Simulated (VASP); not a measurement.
The system is Te.

```
CELL_PARAMETERS angstrom
5.46208 0.00000 0.00000
-2.73104 4.73030 0.00000
0.00000 0.00000 3.34826
ATOMIC_POSITIONS crystal
Te 0.00000 0.00000 0.00000
Te 0.33333 0.66667 0.50000
Te 0.66667 0.33333 0.50000
```

This isn't the form of Te at room conditions, which is trigonal, of chains.

| Property | Result |
| --- | --- |
| Program | VASP 6.6.1 |
| Task | relaxation of cell and atoms |
| Functional | LDA |
| Potentials or basis | VASP PAW LDA potentials, release 64 (Te) |
| Cutoff | 600 eV |
| k mesh | 7 × 7 × 9 |
| Occupations | fermi-dirac, width 0.1 eV |
| Spin | no spin polarisation |

At the start: pressure -3.6 GPa; volume 28.84 Å³/atom.

Where does the relaxation end?

Over 14 steps the energy falls by 22.1 meV/atom and the volume is 27.07 Å³/atom (-6.1 %); space group P6/mmm (No. 191, to 0.1 Å) before and after.

Step by step:
```
step  energy change (eV)  largest force (eV/Å)  pressure (GPa)  volume (Å³)
   1              0.0000                0.0000           -3.65        86.51
   2             -0.0458                0.0000            2.37        78.55
   3             -0.0647                0.0000           -0.01        81.18
   4             -0.0646                0.0000            0.08        81.07
   5             -0.0649                0.0000           -0.04        81.23
   6             -0.0649                0.0000           -0.19        81.41
   7             -0.0650                0.0000           -0.19        81.41
   8             -0.0654                0.0000           -0.18        81.40
   9             -0.0659                0.0000           -0.15        81.38
  10             -0.0659                0.0000           -0.05        81.34
  11             -0.0662                0.0000           -0.12        81.37
  12             -0.0662                0.0000           -0.10        81.36
  13             -0.0662                0.0000           -0.11        81.36
  14             -0.0663                0.0000            0.00        81.22
```

Final structure:
```
Te
1.0
     5.39146    0.00000    0.00000
    -2.69573    4.66914    0.00000
     0.00000    0.00000    3.22656
Te
3
Direct
  0.00000 0.00000 0.00000
  0.33333 0.66667 0.50000
  0.66667 0.33333 0.50000
```

Timing: the LDA cell relaxation behind this (3 atoms in its input) took 2.2 min of wall time on one MPI rank of Intel Xeon 6975P-C (Granite Rapids). The command was `mpirun -np 1 vasp_std > vasp.out`. The host was shared, so the time is rough.
